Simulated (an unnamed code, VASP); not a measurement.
TePdS in VASP and in the unnamed code

The input POSCAR:

```
TePdS
1.0
    3.9885669859      0.0000000000      0.0000000000
   -1.9942834929      3.4542003345      0.0000000000
    0.0000000000      0.0000000000     30.6553102384
Pd S Te
1 1 1
Direct
    0.3333333333      0.6666666667      0.2943292189
    0.6666666667      0.3333333333      0.3331506889
    0.6666666667      0.3333333333      0.2532810368
```

The input INCAR.step1:

```
ALGO = Normal ; DIPOL = 0.5 0.5 0.294
EDIFF = 1E-4 ; ENCUT = 520
GGA = PE ; IDIPOL = 3
ISMEAR = 0 ; LASPH = T
LCHARG = F ; LDIPOL = T
LREAL = F ; LWAVE = T
NBANDS = 18 ; NELM = 80
PREC = Accurate ; SIGMA = 0.01
```

The input INCAR.step2:

```
ALGO = Normal ; DIPOL = 0.5 0.5 0.294
EDIFF = 1E-6 ; ENCUT = 520
IDIPOL = 3 ; ISIF = 2
ISMEAR = 0 ; ISTART = 1
LASPH = T ; LCHARG = F
LDIPOL = T ; LMIXTAU = T
LREAL = F ; LWAVE = F
METAGGA = R2SCAN ; NBANDS = 18
NELM = 80 ; PREC = Accurate
SIGMA = 0.01
```

The input KPOINTS:

```
k-points
0
Gamma
  6 6 1
```

Input for the unnamed code:

```yaml
crystal:
  lattice:
    - [3.9885669859, 0.0, 0.0]
    - [-1.9942834929, 3.4542003345, 0.0]
    - [0.0, 0.0, 30.6553102384]
  atoms:
    - { symbol: Pd, position: [0.3333333333, 0.6666666667, 0.2943292189] }
    - { symbol: S, position: [0.6666666667, 0.3333333333, 0.3331506889] }
    - { symbol: Te, position: [0.6666666667, 0.3333333333, 0.2532810368] }
  periodic: [true, true, false]
kpoints:
  mp_grid: { grid: [6, 6, 1] }
hamiltonian:
  xc: r2scan
scf:
  occupations: { method: fixed }
output:
  optics:
    e_range: [0, 12]
    de: 0.05
    sigma: 0.1
    bands: { spectra_wanted_up_to: 12 }
  write_density: true
  write_potential: true
  elf: true
  volumetric_format: npy
```

Alike in both runs: task single point; functional r2SCAN; k mesh 6 × 6 × 1; no spin polarisation.

|  | VASP | unnamed code |
| --- | --- | --- |
| version | VASP 6.6.1 | unnamed code |
| potentials or method | VASP PAW PBE potentials, release 64 (Pd, S, Te) | plane waves, PAW |
| plane-wave cutoff (eV) | 520 | 500 |
| occupations | gaussian, width 0.01 eV | fixed |
| valence electrons in the cell | 22 | 40 |

```tsv
	VASP	unnamed code	unnamed code less VASP
gap on the k mesh at the Fermi level (eV)	0.13	0.12	-0.008
```

VASP's potentials were made for PBE, not for r2SCAN. VASP's potentials hold 22 valence electrons a cell and the unnamed code's 40, so a difference there can come from the potentials and not from the codes. The unnamed code's warnings: xc potential rough in thin density.

Spin-orbit coupling is off throughout.

Time and hardware:

- unnamed code: 69 s of wall time on 2 threads of an AMD EPYC 7R13 (Zen 3), started by `dft run input.yaml --threads 2 --pin off --max-ram 20275MiB --backend cpu --events-out ev --progress --plain --runs-dir out`.

Each run was timed once on a shared host, so it is rough. A time includes anything else that the run computed. The unnamed code was a development build. These times show the scale of the cost.
